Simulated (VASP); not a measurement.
Wanted: the native input for a VASP 6.6.1 run.

| Quantity | Value |
| --- | --- |
| Task | single point |
| Functional | PBE |
| Potentials or basis | VASP PAW PBE potentials, release 64 (Ge_d, W_sv) |
| Cutoff | 500 eV |
| k mesh | 6 × 6 × 6 |
| Occupations | gaussian, width 0.1 eV |
| Spin | no spin polarisation |
| Dipole correction | no |
| Further INCAR settings | ALGO = Normal; EDIFF = 1e-06; NBANDS = 21 |

The structure of GeW lies in POSCAR:

```
GeW
1.0
    0.0000000000      2.8508893922      2.8508893922
    2.8508893922      0.0000000000      2.8508893922
    2.8508893922      2.8508893922      0.0000000000
Ge W
1 1
Direct
    0.7500000000      0.7500000000      0.7500000000
    0.0000000000      0.0000000000      0.0000000000
```

The cell was generated, and may not be a known phase.

One way to write it, as run:

INCAR

```
SYSTEM = GeW
PREC = Accurate
ENCUT = 500
EDIFF = 1E-6
ISMEAR = 0
SIGMA = 0.1
LREAL = .False.
LASPH = .True.
NELM = 120
ALGO = Normal
ISIF = 2
LWAVE = .False.
LCHARG = .False.
GGA = PE
NBANDS = 21
GGA_COMPAT = .False.
```

KPOINTS

```
regular mesh
0
Gamma
  6 6 6
  0 0 0
```

Potentials or basis: VASP PAW PBE potentials, release 64 (Ge_d, W_sv).

Launch:

```console
$ cat potpaw_PBE.64/Ge_d/POTCAR potpaw_PBE.64/W_sv/POTCAR > POTCAR
$ mpirun -np 1 vasp_std > vasp.out
```

Results of the run:

```yaml
Pressure: 0.3 GPa
Band_gap_on_the_k_mesh: zero (bands 14 and 15 overlap by 0.46 eV)
```

Caveat: spin-orbit coupling is left out, which moves the levels of the heavy elements.

Run time: 15 s on 1 thread of Intel Xeon 8481C, on a shared host, peak memory 0.17 GiB.
